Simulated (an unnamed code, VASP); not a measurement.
# Ir: VASP beside the unnamed code

The input INCAR:

```
PREC = Accurate ; ENCUT = 520
EDIFF = 1E-6 ; ISMEAR = 0
SIGMA = 0.02 ; LREAL = F
LASPH = T ; NELM = 100
ALGO = Fast ; ISIF = 2
LWAVE = F ; LCHARG = F
GGA = PE ; NBANDS = 16
```

KPOINTS

```
regular mesh
0
Gamma
  18 18 12
```

The input POSCAR:

```
Ir
1.0
    2.7513778946      0.1804903899      0.0000000000
   -1.2193796845      2.2925179572      0.0000000000
    0.0000000000      0.0000000000      4.4622900000
Ir
2
Direct
    0.6666666667      0.3333333333      0.7500000000
    0.3333333333      0.6666666667      0.2500000000
```

Input for the unnamed code:

```yaml
crystal:
  lattice:
    - [2.7513778946, 0.1804903899, 0.0]
    - [-1.2193796845, 2.2925179572, 0.0]
    - [0.0, 0.0, 4.46229]
  atoms:
    - { symbol: Ir, position: [0.6666666667, 0.3333333333, 0.75] }
    - { symbol: Ir, position: [0.3333333333, 0.6666666667, 0.25] }
basis:
  ecutwfc: 420
kpoints:
  mp_grid: { grid: [18, 18, 12] }
hamiltonian:
  xc: pbe
scf:
  occupations: { method: gaussian, width: 0.02 }
output:
  forces: true
  stress: true
  eigenvalues: true
```

Change from the starting cell: strain +0.1312 x Voigt [0, 0, 0, 0, 0, 1], atoms carried along.

Alike in both runs: task single point; functional PBE; k mesh 18 × 18 × 12; occupations gaussian, width 0.02 eV; no spin polarisation.

```csv
,VASP,unnamed code
version,VASP 6.6.1,unnamed code
potentials or method,"VASP PAW PBE potentials, release 64 (Ir)","scalar-relativistic, plane waves, PAW"
plane-wave cutoff (eV),520,420
valence electrons in the cell,18,34
```

|  | VASP | unnamed code | unnamed code less VASP |
| --- | --- | --- | --- |
| gap on the k mesh at the Fermi level (eV) | none | none | - |
| pressure (GPa) | 6.2 | 4.8 | -1.35 |
| traceless stress, the component that is largest in VASP (GPa) | -24.53 | -24.56 | -0.025 |
| rms of the force components (eV/Å) | 0.143 | 0.140 | -0.0033 |

Atom by atom the forces differ by 0.003 eV/Å (rms over components). A gap of «none» marks a metal or a gap that the smearing closes. VASP's potentials hold 18 valence electrons a cell and the unnamed code's 34, so a difference there can come from the potentials and not from the codes.

Neither program's run includes spin-orbit coupling.

How long it took:

|  | VASP | unnamed code |
| --- | --- | --- |
| wall time | not given | 30 s |
| run on | 1 core | 1 thread |
| processor | virtual AMD Turin | Arm Neoverse V1 |
| launch command | `mpirun -np 1 vasp_std > vasp.out` | `dft run input.yaml --threads 1 --pin off --max-ram 2560MiB --backend cpu --events-out ev --progress --plain --runs-dir out` |

Each run was timed once on a shared host, so it is rough. A run may also have computed things that aren't shown. The unnamed code was a development build.
